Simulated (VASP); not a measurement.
A run of VASP 6.6.1 is set up as follows.

INCAR

```
SYSTEM = GeSe
  ALGO = Normal
  DIPOL = 0.5 0.5 0.395
  EDIFF = 1E-6
  ENCUT = 410
  GGA = PE
  GGA_COMPAT = .False.
  IDIPOL = 3
  ISIF = 2
  ISMEAR = 0
  IVDW = 12
  LASPH = .True.
  LCHARG = .True.
  LDIPOL = .True.
  LELF = .True.
  LREAL = .False.
  LVACPOTAV = .True.
  LVHAR = .True.
  LWAVE = .False.
  NBANDS = 50
  NELM = 120
  NELMDL = -8
  PREC = Accurate
  SIGMA = 0.05
```

Contents of KPOINTS:

```
k-points
0
Gamma
  7 6 1
  0 0 0
```

File POSCAR:

```
GeSe
1.0
    3.9628572741      0.0000000000      0.0000000000
    0.0000000000      4.2334888656      0.0000000000
    0.0000000000      0.0000000000     22.7020379072
Ge Se
4 4
Direct
    0.7500000000      0.5989649146      0.2021365043
    0.2500000000      0.0989649146      0.3088757230
    1.6250000000      1.4989649146      0.4801300033
    1.1250000000      0.9989649146      0.5868692220
    0.2500000000      0.0174857244      0.1982200901
    0.7500000000      0.5174857244      0.3127921371
    1.1250000000      0.9174857244      0.4762135892
    1.6250000000      1.4174857244      0.5907856362
```

Potentials or basis: VASP PAW PBE potentials, release 64 (Ge_d, Se).

Run with:

```console
$ cat potpaw_PBE.64/Ge_d/POTCAR potpaw_PBE.64/Se/POTCAR > POTCAR
$ mpirun -np 1 vasp_std > vasp.out
```

Problem. What does it give for the dispersion energy per atom?

Solution. -0.275 eV.

Problem. Predict the band gap on the k mesh.

Solution. 1.24 eV (least direct gap 1.54 eV).

Problem. What does it give for the largest force?

Solution. 0.200 eV/Å.

Forces in eV/Å, atoms in the order of the input:
```
Ge   0.002  0.019 -0.028
Ge  -0.005 -0.034  0.197
Ge   0.010 -0.003 -0.195
Ge  -0.001  0.013  0.023
Se  -0.004 -0.016 -0.067
Se  -0.003  0.018  0.151
Se  -0.001  0.012 -0.146
Se   0.003 -0.008  0.065
```

Caveat: the cell differs from its parent crystal (layers slid over each other).

The PBE+D3(BJ) single point behind this (8 atoms in its input) took 11 min on one MPI rank of virtual AMD Turin. The host was shared with other jobs.
